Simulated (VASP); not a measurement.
# Al12Ga in VASP: single point with LDA

Aim: the single point of Al12Ga with LDA.

All numbers are computed with VASP 6.6.1; they aren't measurements. Logs are shortened: lines on timing, memory, paths and dates and some standing lists are left out, and cuts for length are marked.

## (1) The cell of the first run

The cell holds a slab with vacuum, 13 atoms: a = 5.728 Å, b = 5.728 Å, c = 17.677 Å, α = 90.00°, β = 90.00°, γ = 60.00°.

## (2) Single point, LDA

INCAR

```
ALGO     = Normal         # electronic algorithm
EDIFF    = 1E-6           # SCF threshold, eV
ENCUT    = 400            # plane-wave cutoff, eV
GGA      = CA             # functional
GGA_COMPAT= False        
ISIF     = 2              # what is computed and relaxed
ISMEAR   = -1             # smearing method
LASPH    = True           # aspherical terms in the spheres
LCHARG   = False          # write CHGCAR
LREAL    = False          # projectors in reciprocal space
LWAVE    = False          # write WAVECAR
NBANDS   = 36             # bands
NELM     = 120            # most SCF steps
NELMDL   = -8           
PREC     = Accurate       # precision mode
SIGMA    = 0.05           # smearing width, eV
```

KPOINTS

```
k-points
0
Gamma
  3 3 1
```

POSCAR

```
Al12Ga
1.0
    5.7275650000      0.0000000000      0.0000000000
    2.8637820000      4.9602170000      0.0000000000
    0.0000000000      0.0000000000     17.6765370000
Al Ga
12 1
Direct
    0.1666684945      0.1666660955      0.0565721668
    0.6666715499      0.1666660955      0.0565721668
    0.1666709227      0.6666643818      0.0565721668
    0.6666739781      0.6666643818      0.0565721668
   -0.1116450593      0.4741123221      0.1912365527
    0.3864609671      0.4632055412      0.1949872874
   -0.1084078686      0.9775580383      0.1966278802
    0.3850662542      0.9370154572      0.1738349542
    0.0508202629      0.1763834123      0.3271172402
    0.6294404680      0.1199947502      0.3264553459
    0.1162170189      0.6508384613      0.3420636067
    0.5445967235      0.7091625225      0.3071642370
    0.3671367818      0.8788728396      0.4461733653
```

Potentials or basis: VASP PAW LDA potentials, release 64 (Al, Ga_d).

Launch:

```bash
$ cat potpaw_LDA.64/Al/POTCAR potpaw_LDA.64/Ga_d/POTCAR > POTCAR
$ mpirun -np 1 vasp_std > vasp.out
```

OUTCAR:

```text
EDIFF = 1E-6
   ENCUT = 400
   GGA = CA
   ISIF = 2
   ISMEAR = -1
   LASPH = True
   LREAL = False
   NELM = 120
   NELMDL = -8
   PREC = Accurate

 ion  position               nearest neighbor table
   1  0.167  0.167  0.057-   8 2.44   4 2.86   2 2.86   3 2.86   3 2.86   2 2.86   4 2.86   5 2.92

   2  0.667  0.167  0.057-   7 2.75   1 2.86   3 2.86   4 2.86   4 2.86   3 2.86   1 2.86   6 2.95
                             8 3.28
   3  0.167  0.667  0.057-   6 2.73   4 2.86   2 2.86   1 2.86   1 2.86   2 2.86   4 2.86   7 3.00
                             8 3.19   5 3.34
   4  0.667  0.667  0.057-   8 2.61   5 2.66   1 2.86   3 2.86   2 2.86   2 2.86   3 2.86   1 2.86

   5  0.888  0.474  0.191-   4 2.66  12 2.69   8 2.79   9 2.82   6 2.82   7 2.84   7 2.89   6 2.91
                             1 2.92   8 2.98  11 3.34   3 3.34
   6  0.386  0.463  0.195-   3 2.73   8 2.74   5 2.82  12 2.83   7 2.84   7 2.89   5 2.91  10 2.91
                            11 2.94   2 2.95   8 3.04
   7  0.892  0.978  0.197-  10 2.64   8 2.75   2 2.75   5 2.84   6 2.84   6 2.89   5 2.89   9 2.91
                             3 3.00   8 3.05  11 3.06
   8  0.385  0.937  0.174-   1 2.44   4 2.61  12 2.63   6 2.74   7 2.75   5 2.79   5 2.98   6 3.04
                             7 3.05   3 3.19   9 3.20   2 3.28
   9  0.051  0.176  0.327-  10 2.59  13 2.74  12 2.78   5 2.82  11 2.85   7 2.91  11 2.93  12 3.00
                            10 3.17   8 3.20
  10  0.629  0.120  0.326-   9 2.59   7 2.64  12 2.65  11 2.75   6 2.91  11 3.00   9 3.17  12 3.18

  11  0.116  0.651  0.342-  12 2.71  10 2.75   9 2.85   9 2.93   6 2.94  10 3.00  13 3.01   7 3.06
                            12 3.18   5 3.34
  12  0.545  0.709  0.307-   8 2.63  13 2.65  10 2.65   5 2.69  11 2.71   9 2.78   6 2.83   9 3.00
                            10 3.18  11 3.18
  13  0.367  0.879  0.446-  12 2.65   9 2.74  11 3.01

  LATTYP: Found a hexagonal cell.
 ALAT       =     5.7275649303
 C/A-ratio  =     3.0862220185

  Lattice vectors:

 A1 = (  -2.8637820000,  -4.9602170000,   0.0000000000)
 A2 = (   5.7275650000,   0.0000000000,   0.0000000000)
 A3 = (   0.0000000000,   0.0000000000,  17.6765370000)

Analysis of symmetry for initial positions (statically):
=====================================================================
 Subroutine PRICEL returns:
 Original cell was already a primitive cell.

 Routine SETGRP: Setting up the symmetry group for a
 hexagonal supercell.

 Subroutine GETGRP returns: Found  1 space group operations
 (whereof  1 operations were pure point group operations)
 out of a pool of 24 trial point group operations.

The static configuration has the point symmetry C_1 .

Analysis of symmetry for dynamics (positions and initial velocities):
=====================================================================
 Subroutine PRICEL returns:
 Original cell was already a primitive cell.

 Routine SETGRP: Setting up the symmetry group for a
 hexagonal supercell.

 Subroutine GETGRP returns: Found  1 space group operations
 (whereof  1 operations were pure point group operations)
 out of a pool of 24 trial point group operations.

The dynamic configuration has the point symmetry C_1 .

 Subroutine INISYM returns: Found  1 space group operations
 (whereof  1 operations are pure point group operations),
 and found     1 'primitive' translations

----------------------------------------------------------------------------------------

                                     Primitive cell

  volume of cell :     502.1898

  direct lattice vectors                    reciprocal lattice vectors
     5.727565000  0.000000000  0.000000000     0.174594265 -0.100802024  0.000000000
     2.863782000  4.960217000  0.000000000     0.000000000  0.201604083  0.000000000
     0.000000000  0.000000000 17.676537000     0.000000000  0.000000000  0.056572167

  length of vectors
     5.727565000  5.727564930 17.676537000     0.201604081  0.201604083  0.056572167

  position of ions in fractional coordinates (direct lattice)
     0.166668495  0.166666095  0.056572167
     0.666671550  0.166666095  0.056572167
     0.166670923  0.666664382  0.056572167
     0.666673978  0.666664382  0.056572167
     0.888354941  0.474112322  0.191236553
     0.386460967  0.463205541  0.194987287
     0.891592131  0.977558038  0.196627880
[... 30 lines left out ...]

 Generating k-lattice:

  Cartesian coordinates                     Fractional coordinates (reciprocal lattice)
     0.058198088 -0.033600675  0.000000000     0.333333333  0.000000000  0.000000000
     0.000000000  0.067201361  0.000000000     0.000000000  0.333333333  0.000000000
     0.000000000  0.000000000  0.056572167     0.000000000  0.000000000  1.000000000

  Length of vectors
     0.067201360  0.067201361  0.056572167

  Shift w.r.t. Gamma in fractional coordinates (k-lattice)
     0.000000000  0.000000000  0.000000000

 Subroutine IBZKPT returns following result:
 ===========================================

 Found      5 irreducible k-points:

 Following reciprocal coordinates:
            Coordinates               Weight
  0.000000  0.000000  0.000000      1.000000
  0.333333  0.000000  0.000000      2.000000
  0.333333  0.333333  0.000000      2.000000
  0.000000  0.333333  0.000000      2.000000
 -0.333333  0.333333  0.000000      2.000000
   k-points           NKPTS =      5   k-points in BZ     NKDIM =      5   number of bands    NBANDS=     36
   number of dos      NEDOS =    301   number of ions     NIONS =     13
   total plane-waves  NPLWV = 192000
   dimension x,y,z NGX =    40 NGY =   40 NGZ =  120
   dimension x,y,z NGXF=    80 NGYF=   80 NGZF=  240
   ions per type =              12   1
   NGX,Y,Z   is equivalent  to a cutoff of  11.61, 11.61, 11.29 a.u.
   NGXF,Y,Z  is equivalent  to a cutoff of  23.22, 23.22, 22.57 a.u.
 SYSTEM =  unknown system
   PREC   = accura    normal or accurate (medium, high low for compatibility)
   ISTART =      0    job   : 0-new  1-cont  2-samecut
   ICHARG =      2    charge: 1-file 2-atom 10-const
   ISPIN  =      1    spin polarized calculation?
   LNONCOLLINEAR =      F non collinear calculations
   LSORBIT =      F    spin-orbit coupling
   LASPH  =      T    aspherical Exc in radial PAW
   ENCUT  =  400.0 eV  29.40 Ry    5.42 a.u.   9.34  9.34 28.83*2*pi/ulx,y,z
   NELM   =    120;   NELMIN=  2; NELMDL= -8     # of ELM steps
   EDIFF  = 0.1E-05   stopping-criterion for ELM
   LREAL  =      F    real-space projection
   EDIFFG = 0.1E-04   stopping-criterion for IOM
   NSW    =      0    number of steps for IOM
   IBRION =     -1    ionic relax: 0-MD 1-quasi-New 2-CG
   NFREE  =      0    steps in history (QN), initial steepest desc. (CG)
   ISIF   =      2    stress and relaxation
   ISYM   =      2    0-nonsym 1-usesym 2-fastsym
   POTIM  = 0.5000    time-step for ionic-motion
   TEBEG  =    0.0;   TEEND  =   0.0 temperature during run
   PSTRESS=    0.0 pullay stress
   NELECT =      49.0000    total number of electrons
   NUPDOWN=      -1.0000    fix difference up-down
   EMIN   =  10.00;   EMAX   =-10.00  energy-range for DOS
   EFERMI =   0.00;   METHOD = LEGACY
   ISMEAR =    -1;   SIGMA  =   0.05  broadening in eV -4-tet -1-fermi 0-gaus
   EFERMI_NEDOS =   21; number of points for ismear=-14 and -15
   IALGO  =     38    algorithm
   IMIX   =      4    mixing-type and parameters
     AMIX     =   0.40;   BMIX     =  1.00
     AMIX_MAG =   1.60;   BMIX_MAG =  1.00
  volume/ion in A,a.u.               =      38.63       260.69
  Fermi-wavevector in a.u.,A,eV,Ry     =   0.753675  1.424240  7.728467  0.568026
  Thomas-Fermi vector in A             =   1.851169
   LORBIT       =      0    0 simple, 1 ext, 2 COOP (PROOUT), +10 PAW based schemes
   GGA     = CA    functional components
   LHFCALC =     F    Hartree Fock is set to
   AEXX    =    0.0000 exact exchange contribution
   IVDW    =     0    specifies the selected vdW correction
   LEPSILON=     F    determine dielectric tensor
   LRPA    =     F    only Hartree local field effects (RPA)
 non-spin polarized calculation
  energy-cutoff  :      400.00
  volume of cell :      502.19
 maximum number of plane-waves:      9165
 NGX is ok and might be reduce to    40

 number of electron      49.0000009 magnetization

 Free energy of the ion-electron system (eV)
  ---------------------------------------------------
  ext. energy  EPLUGINS =         0.00000000
  ---------------------------------------------------
  free energy    TOTEN  =       -49.36519671 eV

  energy without entropy =      -49.32318197  energy(sigma->0) =      -49.34418934

 E-fermi :   0.8669     XC(G=0):  -5.7115

 val. band max:        0.6745919150   @ k =   0.3333   0.3333   0.0000
 cond. band min:       0.8960670008   @ k =   0.3333   0.3333   0.0000
 fundamental gap:      0.2214750858
 Fermi energy:         0.8669245503

 k-point     1 :       0.0000    0.0000    0.0000
  band No.  band energies     occupation
      1     -14.0618      2.00000
      2     -14.0588      2.00000
      3     -14.0503      2.00000
      4     -14.0459      2.00000
      5     -14.0424      2.00000
      6      -9.4371      2.00000
[... 184 lines left out ...]
     35       4.1215      0.00000
     36       4.1960      0.00000

------------------------ aborting loop because EDIFF is reached ----------------------------------------

  FORCE on cell =-STRESS in cart. coord.  units (eV):
  Direction    XX          YY          ZZ          XY          YZ          ZX
  --------------------------------------------------------------------------------------
  -------------------------------------------------------------------------------------
  Total       -5.6178808     -5.5283012     -0.4935117     -0.3773709     -1.1256299     -0.3171893
  in kB      -17.9231860    -17.6373928     -1.5744908     -1.2039574     -3.5911894     -1.0119552
  external PRESSURE =     -12.3783565 kB  Pullay stress =       0.0000000 kB

 VOLUME and BASIS-vectors are now :
 -----------------------------------------------------------------------------
  energy-cutoff  :      400.00
  volume of cell :      502.19
      direct lattice vectors                 reciprocal lattice vectors
     5.727565000  0.000000000  0.000000000     0.174594265 -0.100802024  0.000000000
     2.863782000  4.960217000  0.000000000     0.000000000  0.201604083  0.000000000
     0.000000000  0.000000000 17.676537000     0.000000000  0.000000000  0.056572167

 POSITION                                       TOTAL-FORCE (eV/Angst)
 -----------------------------------------------------------------------------------
      1.43190      0.82670      1.00000        -0.178530      0.455890     -0.765713
      4.29570      0.82670      1.00000        -0.183848      0.044263      0.129034
      2.86380      3.30680      1.00000         0.080514      0.151586      0.175949
      5.72760      3.30680      1.00000        -0.016749     -0.016374     -0.478909
      6.44586      2.35170      3.38040         0.336675     -0.284040      0.077422
      3.54000      2.29760      3.44670        -0.151858     -0.283864      0.215901
      7.90617      4.84890      3.47570         0.022645     -0.392594      0.069886
      4.88890      4.64780      3.07280         0.444719      0.301955      0.990499
      0.79620      0.87490      5.78230         0.315778      0.445912     -0.238718
      3.94880      0.59520      5.77060        -0.635424      0.618241      0.355044
      2.52950      3.22830      6.04650        -0.261784     -0.256701     -0.453147
      5.15010      3.51760      5.42960         0.183307     -0.897814      0.441343
      4.61970      4.35940      7.88680         0.044554      0.113542     -0.518592
 -----------------------------------------------------------------------------------
    total drift:                               -0.000155     -0.000110     -0.000240

  FREE ENERGIE OF THE ION-ELECTRON SYSTEM (eV)
  ---------------------------------------------------
  free  energy   TOTEN  =       -49.3651967067 eV

  energy  without entropy=      -49.3231819682  energy(sigma->0) =      -49.34418934
```

Wall time 3.6 min (1 thread of Intel Xeon (Emerald Rapids), shared host); peak memory 0.35 GiB.

Results:

- Free energy: -49.3652 eV
- Largest force: 1.127 eV/Å
- Band gap on the k mesh: zero (an odd number of electrons rules out a gap without spin polarisation)

Forces in eV/Å, atoms in the order of the input:
```
Al  -0.179  0.456 -0.766
Al  -0.184  0.044  0.129
Al   0.081  0.152  0.176
Al  -0.017 -0.016 -0.479
Al   0.337 -0.284  0.077
Al  -0.152 -0.284  0.216
Al   0.023 -0.393  0.070
Al   0.445  0.302  0.990
Al   0.316  0.446 -0.239
Al  -0.635  0.618  0.355
Al  -0.262 -0.257 -0.453
Al   0.183 -0.898  0.441
Ga   0.045  0.114 -0.519
```

Levels at points of the mesh, in eV from the Fermi level:
| k point | band 21 | band 22 | band 23 | band 24 | band 25 | band 26 | band 27 | band 28 |
| --- | --- | --- | --- | --- | --- | --- | --- | --- |
| (0.00, 0.00, 0.00) | -2.43 | -2.08 | -0.98 | -0.92 | -0.60 | -0.39 | -0.31 | 0.03 |

Caveat: the k points lie up to 0.42 Å⁻¹ apart, too coarse for converged energies and pressures of a metal; the atoms stand as in a frame of molecular dynamics; there is no dipole correction, which matters where the two faces differ.

The gap in the log of VASP goes by the Fermi energy; the results here count the filled bands.